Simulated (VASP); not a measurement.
Write the native input for VASP 6.6.1 that does the following.

- Task: single point
- Functional: PBEsol
- Potentials or basis: VASP PAW PBE potentials, release 64 (Pt)
- Cutoff: 520 eV
- k mesh: 15 × 15 × 1
- Occupations: fermi-dirac, width 0.08 eV
- Spin: no spin polarisation
- Dipole correction: yes
- k mesh for the DOS: 23 × 23 × 1
- Occupations for the DOS: tetrahedron
- Further INCAR settings: ALGO = Normal; EDIFF = 1e-06; NBANDS = 39

System: Pt, a slab with vacuum.

```xyz
6
Lattice="2.7712 0.0000 0.0000 0.0000 2.7712 0.0000 0.0000 0.0000 25.7976" Properties=species:S:1:pos:R:3 pbc="T T T"
Pt    0.6928    0.6928    8.0000
Pt    2.0784    2.0784    9.9595
Pt    0.6928    0.6928   11.9190
Pt    2.0784    2.0784   13.8786
Pt    0.6928    0.6928   15.8381
Pt    2.0784    2.0784   17.7976
```

One way to write it, as run:

POSCAR

```
Pt
1.0
    2.7711828927      0.0000000000      0.0000000000
    0.0000000000      2.7711828927      0.0000000000
    0.0000000000      0.0000000000     25.7976000000
Pt
6
Direct
    0.2500000000      0.2500000000      0.3101061518
    0.7500000000      0.7500000000      0.3860636911
    0.2500000000      0.2500000000      0.4620212304
    0.7500000000      0.7500000000      0.5379787696
    0.2500000000      0.2500000000      0.6139363089
    0.7500000000      0.7500000000      0.6898938482
```

INCAR.step1

```
SYSTEM = Pt
  PREC = Accurate
  ENCUT = 520
  EDIFF = 1E-6
  ISMEAR = -1
  SIGMA = 0.08
  LREAL = .FALSE.
  LASPH = .TRUE.
  NELM = 100
  ALGO = Normal
  ISIF = 2
  LWAVE = .FALSE.
  LCHARG = .TRUE.
  LMAXMIX = 4
  LDIPOL = .TRUE.
  IDIPOL = 3
  DIPOL = 0.5 0.5 0.500
  GGA = PS
  NBANDS = 39
```

KPOINTS.step1

```
regular mesh
0
G
  15 15 1
  0 0 0
```

INCAR.step2

```
SYSTEM = Pt
  PREC = Accurate
  ENCUT = 520
  EDIFF = 1E-6
  ISMEAR = -5
  SIGMA = 0.08
  LREAL = .FALSE.
  LASPH = .TRUE.
  NELM = 100
  ALGO = Normal
  ISIF = 2
  LWAVE = .FALSE.
  LCHARG = .FALSE.
  LMAXMIX = 4
  LDIPOL = .TRUE.
  IDIPOL = 3
  DIPOL = 0.5 0.5 0.500
  GGA = PS
  LORBIT = 11
  NBANDS = 39
  NEDOS = 1001
  ICHARG = 11
```

KPOINTS.step2

```
regular mesh
0
G
  23 23 1
  0 0 0
```

Potentials or basis: VASP PAW PBE potentials, release 64 (Pt).

The run is started by

```sh
$ cat potpaw_PBE.64/Pt/POTCAR > POTCAR
$ cp INCAR.step1 INCAR
$ cp KPOINTS.step1 KPOINTS
$ mpirun -np 1 vasp_std > vasp.out
$ cp INCAR.step2 INCAR
$ cp KPOINTS.step2 KPOINTS
$ mpirun -np 1 vasp_std > vasp.out
```

It gave:

```json
{
 "Valence electrons inside the program's atomic spheres": "Pt 9.06, 9.26, 9.28 (each value once)"
}
```

Run time: 21 min on 1 thread of Intel Xeon 8259CL, with other jobs on the host, peak memory 0.59 GiB.
